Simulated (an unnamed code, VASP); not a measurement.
**Si2Ni: VASP beside the unnamed code**

INCAR

```
SYSTEM = Si2Ni
  PREC = Accurate
  ENCUT = 520
  EDIFF = 1E-7
  ISMEAR = 0
  SIGMA = 0.15
  LREAL = .FALSE.
  LASPH = .TRUE.
  NELM = 80
  ALGO = Normal
  ISIF = 2
  LWAVE = .FALSE.
  LCHARG = .TRUE.
  LELF = .TRUE.
  LVHAR = .TRUE.
  NBANDS = 16
```

KPOINTS

```
regular mesh
0
G
  14 14 14
  0 0 0
```

POSCAR

```
Si2Ni
1.0
    0.0000000000      2.6208869829      2.6208869829
    2.6208869829      0.0000000000      2.6208869829
    2.6208869829      2.6208869829      0.0000000000
Si Ni
2 1
Direct
    0.2500000000      0.2500000000      0.2500000000
    0.7500000000      0.7500000000      0.7500000000
    0.0000000000      0.0000000000      0.0000000000
```

Input for the unnamed code:

```yaml
crystal:
  lattice:
    - [0.0, 2.6208869829, 2.6208869829]
    - [2.6208869829, 0.0, 2.6208869829]
    - [2.6208869829, 2.6208869829, 0.0]
  atoms:
    - { symbol: Si, position: [0.25, 0.25, 0.25] }
    - { symbol: Si, position: [0.75, 0.75, 0.75] }
    - { symbol: Ni, position: [0.0, 0.0, 0.0] }
basis:
  ecutwfc: 520.0
kpoints:
  mp_grid: { grid: [14, 14, 14] }
hamiltonian:
  xc: lda
  pseudopotentials: { kind: paw, paw: { folder: soft_1 } }
scf:
  occupations: { method: gaussian, width: 0.15 }
  lower_state_search: "off"
output:
  forces: true
  stress: true
  eigenvalues: true
```

Alike in both runs: task single point; functional LDA; k mesh 14 × 14 × 14; occupations gaussian, width 0.15 eV; no spin polarisation.

```csv
,VASP,unnamed code
version,VASP 6.6.1,unnamed code
potentials or method,"VASP PAW LDA potentials, release 64 (Si, Ni), cutoff 520 eV","scalar-relativistic, plane waves, PAW"
valence electrons in the cell,18,26
```

VASP gave:

```
gap on the k mesh at the Fermi level (eV) : none
pressure (GPa)                            : 12.0
```

Question: Which values does the unnamed code return?

Answer: gap on the k mesh at the Fermi level (eV): none; pressure (GPa): 11.7.

LDA's correlation is that of Perdew and Zunger in VASP and of Perdew and Wang (1992) in the unnamed code. A gap of «none» marks a metal or a gap that the smearing closes. VASP's potentials hold 18 valence electrons a cell and the unnamed code's 26, so a difference there can come from the potentials and not from the codes.

Time and hardware:

|  | VASP | unnamed code |
| --- | --- | --- |
| wall time | not given | 5.1 s |
| run on | 1 core | 2 threads |
| processor | AMD EPYC 7R13 | Arm Neoverse N1 |
| launch command | `mpirun -np 1 vasp_std > vasp.out` | `dft run input.yaml --threads 2 --pin off --max-ram 4096MiB --backend cpu --events-out ev --progress --plain --runs-dir out` |

Each time is that of a single run on a host shared with other jobs, which can slow it. A time includes anything else that the run computed. The unnamed code was a development build.
